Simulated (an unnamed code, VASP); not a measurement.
**One calculation of AgO, two programs**

```xyz
2
Lattice="0.0000 2.4080 2.5284 2.4080 0.0000 2.5284 2.4080 2.4080 0.0000" Properties=species:S:1:pos:R:3 pbc="T T T"
Ag    0.0000    0.0000    0.0000
O     3.6120    3.6120    3.7926
```

Change from the starting cell: strain +0.000 along x and y, +0.050 along z, atoms carried along.

Alike in both runs: task single point; functional r2SCAN; k mesh 18 × 18 × 18; occupations gaussian, width 0.15 eV; no spin polarisation.

|  | VASP | unnamed code |
| --- | --- | --- |
| version | VASP 6.6.1 | unnamed code |
| potentials or method | VASP PAW PBE potentials, release 64 (Ag, O) | scalar-relativistic, plane waves, PAW |
| plane-wave cutoff (eV) | 660 | 500 |
| valence electrons in the cell | 17 | 25 |

The unnamed code gave:

| Quantity | Value |
| --- | --- |
| gap on the k mesh at the Fermi level (eV) | none |
| pressure (GPa) | 6.4 |
| traceless stress, the component that is largest in VASP (GPa) | 0.72 |

Estimate VASP's values.

gap on the k mesh at the Fermi level (eV): none; pressure (GPa): 6.3; traceless stress, the component that is largest in VASP (GPa): 0.72.

VASP's potentials were made for PBE, not for r2SCAN. A gap of «none» marks a metal or a gap that the smearing closes. The functional is the same, so the differences come from potentials, cutoffs and numerics. VASP's potentials hold 17 valence electrons a cell and the unnamed code's 25, so a difference there can come from the potentials and not from the codes.

Run times:

|  | VASP | unnamed code |
| --- | --- | --- |
| wall time | not given | 32 s |
| run on | 1 core | 1 thread |
| processor | Intel Xeon 8259CL | not recorded |
| launch command | `mpirun -np 1 vasp_std > vasp.out` | `dft run input.yaml --threads 1 --pin off --max-ram 1228MiB --backend cpu --events-out ev --progress --plain --runs-dir out` |

Each run was timed once on a shared host, so it is rough. A time includes anything else that the run computed. The unnamed code was a development build. These times show the scale of the cost.
